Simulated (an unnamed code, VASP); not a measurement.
**Pt: VASP beside the unnamed code**

```xyz
4
Lattice="2.7083 0.0000 0.0000 -1.3541 2.3455 0.0000 0.0000 0.0000 9.3530" Properties=species:S:1:pos:R:3 pbc="T T T"
Pt    1.3541    0.8078    3.5074
Pt    1.3541    0.8078    8.1839
Pt    0.0000    1.5376    1.1691
Pt    0.0000    1.5376    5.8456
```

Change from the starting cell: mode 1 frozen in at +0.000 Å and mode 2 at +0.026 Å (largest displacements).

Alike in both runs: task single point; functional LDA; k mesh 18 × 18 × 6; occupations gaussian, width 0.15 eV; no spin polarisation.

```csv
,VASP,unnamed code
version,VASP 6.6.1,unnamed code
potentials or method,"VASP PAW LDA potentials, release 64 (Pt)","scalar-relativistic, plane waves, PAW"
plane-wave cutoff (eV),520,420
valence electrons in the cell,40,72
```

The unnamed code gave:

```
gap on the k mesh at the Fermi level (eV)                     : none
pressure (GPa)                                                : 0.1
traceless stress, the component that is largest in VASP (GPa) : -0.23
rms of the force components (eV/Å)                            : 0.009
```

Task: What did VASP give for the same quantities?

Result: gap on the k mesh at the Fermi level (eV): none; pressure (GPa): 0.9; traceless stress, the component that is largest in VASP (GPa): -0.52; rms of the force components (eV/Å): 0.007.

The unnamed code warns that its potentials were made for another functional, while VASP's fit it. LDA's correlation is that of Perdew and Zunger in VASP and of Perdew and Wang (1992) in the unnamed code. Atom by atom the forces differ by 0.001 eV/Å (rms over components). A gap of «none» marks a metal or a gap that the smearing closes. VASP's potentials hold 40 valence electrons a cell and the unnamed code's 72, so a difference there can come from the potentials and not from the codes.

Neither program's run includes spin-orbit coupling.

Cost of the runs:

|  | VASP | unnamed code |
| --- | --- | --- |
| wall time | not given | 11 s |
| run on | 1 core | 4 threads |
| processor | AMD EPYC 7R43 (Zen 3) | Arm Neoverse V1 |
| launch command | `mpirun -np 1 vasp_std > vasp.out` | `dft run input.yaml --threads 4 --pin off --max-ram 8192MiB --backend cpu --events-out ev --progress --plain --runs-dir out` |

Each run was timed once on a host shared with other jobs, which can slow it. A run may also have computed things that aren't shown. The unnamed code was a development build.
